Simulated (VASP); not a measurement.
Input of a VASP 6.6.1 run:

Contents of INCAR:

```
SYSTEM = ZnCu4
PREC = Accurate
ENCUT = 520
EDIFF = 1E-6
ISMEAR = -1
SIGMA = 0.1
LREAL = .FALSE.
LASPH = .TRUE.
NELM = 80
ALGO = Normal
ISIF = 2
LWAVE = .FALSE.
LCHARG = .FALSE.
LDIPOL = .TRUE.
IDIPOL = 3
DIPOL = 0.5 0.5 0.500
GGA = CA
NBANDS = 36
```

File KPOINTS:

```
Automatic mesh
0
G
  13 13 1
  0 0 0
```

File POSCAR:

```
ZnCu4
1.0
    2.4876687211      0.0000000000      0.0000000000
    0.0000000000      2.4876687211      0.0000000000
    0.0000000000      0.0000000000     23.0362000000
Zn Cu
1 4
Direct
    0.0000000000      0.0000000000      0.3493743142
    0.5000000000      0.5000000000      0.4233152411
    0.0000000000      0.0000000000      0.4999999994
    0.5000000000      0.5000000000      0.5766847585
    0.0000000000      0.0000000000      0.6506256868
```

Potentials or basis: VASP PAW LDA potentials, release 64 (Zn, Cu).

Run with:

```bash
$ cat potpaw_LDA.64/Zn/POTCAR potpaw_LDA.64/Cu/POTCAR > POTCAR
$ mpirun -np 1 vasp_std > vasp.out
```

Question: Estimate the largest force.

Answer: 0.665 eV/Å.

Question: What does it give for the band gap on the k mesh?

Answer: Zero (bands 28 and 29 overlap by 4.26 eV).

Forces in eV/Å, atoms in the order of the input:
```
Zn   0.000  0.000 -0.665
Cu   0.000  0.000  0.606
Cu   0.000  0.000  0.026
Cu   0.000  0.000 -0.022
Cu   0.000  0.000  0.056
```

Timing: the LDA single point behind this (5 atoms in its input) took 5.4 min of wall time on one MPI rank of virtual AMD Turin. The host was shared with other jobs.
